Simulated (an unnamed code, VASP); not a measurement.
Given: the input of a run of the unnamed code on TePt.

Contents of input.yaml:

```yaml
crystal:
  lattice:
    - [1.9815661262, 1.1440577364, 6.6610334788]
    - [-1.9815661262, 1.1440577364, 6.6610334788]
    - [0.0, -2.2881154728, 6.6610334788]
  atoms:
    - { symbol: Pt, position: [0.126341, 0.136985, 0.121941] }
    - { symbol: Pt, position: [0.859459, 0.8866, 0.868381] }
    - { symbol: Te, position: [0.405615, 0.398825, 0.40234] }
    - { symbol: Te, position: [0.594208, 0.595958, 0.599993] }
kpoints:
  mp_grid: { grid: [8, 8, 8] }
scf:
  occupations: { method: fermi_dirac, width: 0.05 }
hamiltonian:
  xc: pbesol
  pseudopotentials: { kind: all_electron, lapw: { basis_error: 0.001 } }
output:
  forces: true
  stress: true
  eigenvalues: true
  populations: true
```

Potentials or basis: all-electron LAPW, scalar-relativistic.

Launch:

```sh
$ dft run input.yaml --threads 2 --pin off --max-ram 8192MiB --backend cpu --events-out ev --progress --plain --runs-dir out
```

Q: Set up the same calculation for VASP 6.6.1. Potentials there: VASP PAW PBE potentials, release 64 (Pt, Te).

A: As run (the cutoff follows the program's own potentials):

File INCAR:

```
PREC = Accurate
ENCUT = 520
EDIFF = 1E-7
ISMEAR = -1
SIGMA = 0.05
LREAL = False
LASPH = True
NELM = 100
ALGO = Normal
ISIF = 2
LWAVE = False
LCHARG = True
GGA = PS
LELF = True
LVHAR = True
NBANDS = 24
```

KPOINTS

```
regular mesh
0
Gamma
  8 8 8
```

The input POSCAR:

```
TePt
1.0
    1.9815661262      1.1440577364      6.6610334788
   -1.9815661262      1.1440577364      6.6610334788
    0.0000000000     -2.2881154728      6.6610334788
Pt Te
2 2
Direct
    0.1263410000      0.1369850000      0.1219410000
    0.8594590000      0.8866000000      0.8683810000
    0.4056150000      0.3988250000      0.4023400000
    0.5942080000      0.5959580000      0.5999930000
```

Potentials or basis: VASP PAW PBE potentials, release 64 (Pt, Te).

The run is started by

```bash
$ cat potpaw_PBE.64/Pt/POTCAR potpaw_PBE.64/Te/POTCAR > POTCAR
$ mpirun -np 1 vasp_std > vasp.out
```

Both were run:

|  | VASP | unnamed code | unnamed code less VASP |
| --- | --- | --- | --- |
| gap on the k mesh at the Fermi level (eV) | none | none | - |
| pressure (GPa) | 0.5 | 0.6 | +0.16 |
| traceless stress, the component that is largest in VASP (GPa) | -0.43 | -0.46 | -0.036 |
| rms of the force components (eV/Å) | 0.400 | 0.402 | +0.0019 |

VASP's potentials were made for PBE, not for PBEsol. Atom by atom the forces differ by 0.003 eV/Å (rms over components). A gap of «none» marks a metal or a gap that the smearing closes. The unnamed code ran all-electron here, and VASP with PAW potentials.

Spin-orbit coupling is off throughout.

Run times:

|  | unnamed code | VASP |
| --- | --- | --- |
| wall time | 11 min | not given |
| run on | 2 threads | 1 core |
| processor | Arm Neoverse V2 | Intel Xeon Platinum 8488C (Sapphire Rapids) |
| launch command | `dft run input.yaml --threads 2 --pin off --max-ram 8192MiB --backend cpu --events-out ev --progress --plain --runs-dir out` | `mpirun -np 1 vasp_std > vasp.out` |

Each run was timed once on a host shared with other jobs, which can slow it. A time includes anything else that the run computed. The unnamed code was a development build. These times show the scale of the cost.
